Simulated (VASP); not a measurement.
Wanted: the native input for a VASP 6.6.1 run.

```yaml
Task: single point
Functional: PBE
Potentials_or_basis: VASP PAW PBE potentials, release 64 (Mg, Cd, Se)
Cutoff: 520 eV
k_mesh: 6 × 6 × 6
Occupations: gaussian, width 0.1 eV
Spin: no spin polarisation
Dipole_correction: no
Further_INCAR_settings: ALGO = Normal; EDIFF = 1e-06; NBANDS = 41
```

The structure of Mg3Cd2Se5 lies in POSCAR:

```
Mg3Cd2Se5
1.0
   -2.0404226300      2.0404226300     14.4279668100
    2.0404226300     -2.0404226300     14.4279668100
    2.0404226300      2.0404226300    -14.4279668100
Mg Cd Se
3 2 5
Direct
    0.6000000000      0.6000000000      0.0000000000
    0.4000000000      0.4000000000      0.0000000000
    0.0000000000      0.0000000000      0.0000000000
    0.2000000000      0.2000000000      0.0000000000
    0.8000000000      0.8000000000      0.0000000000
    0.7000000000      0.7000000000      0.0000000000
    0.3000000000      0.3000000000      0.0000000000
    0.9000000000      0.9000000000      0.0000000000
    0.5000000000      0.5000000000      0.0000000000
    0.1000000000      0.1000000000      0.0000000000
```

These files were run (other wordings do the same):

INCAR

```
SYSTEM = Mg3Cd2Se5
ALGO     = Normal         ! electronic algorithm
EDIFF    = 1E-6           ! SCF threshold, eV
ENCUT    = 520            ! plane-wave cutoff, eV
GGA      = PE             ! functional
ISIF     = 2              ! what is computed and relaxed
ISMEAR   = 0              ! smearing method
LASPH    = .TRUE.         ! aspherical terms in the spheres
LCHARG   = .FALSE.        ! write CHGCAR
LREAL    = .FALSE.        ! projectors in reciprocal space
LWAVE    = .FALSE.        ! write WAVECAR
NBANDS   = 41             ! bands
NELM     = 100            ! most SCF steps
PREC     = Accurate       ! precision mode
SIGMA    = 0.1            ! smearing width, eV
```

KPOINTS

```
k-points
0
G
  6 6 6
  0 0 0
```

Potentials or basis: VASP PAW PBE potentials, release 64 (Mg, Cd, Se).

Command:

```console
$ cat potpaw_PBE.64/Mg/POTCAR potpaw_PBE.64/Cd/POTCAR potpaw_PBE.64/Se/POTCAR > POTCAR
$ mpirun -np 1 vasp_std > vasp.out
```

It gave:

```json
{"Pressure": "-4.1 GPa", "Largest force": "0.268 eV/Å", "Band gap on the k mesh": "0.39 eV (least direct gap 0.84 eV)"}
```

Caveat: the cell stands under tension; semilocal functionals underestimate gaps, and a narrow one can read as zero.

Wall time 85 min on 1 thread of Intel(R) Xeon(R) Platinum 8488C (Sapphire Rapids), on a shared host, peak memory 2.3 GiB.
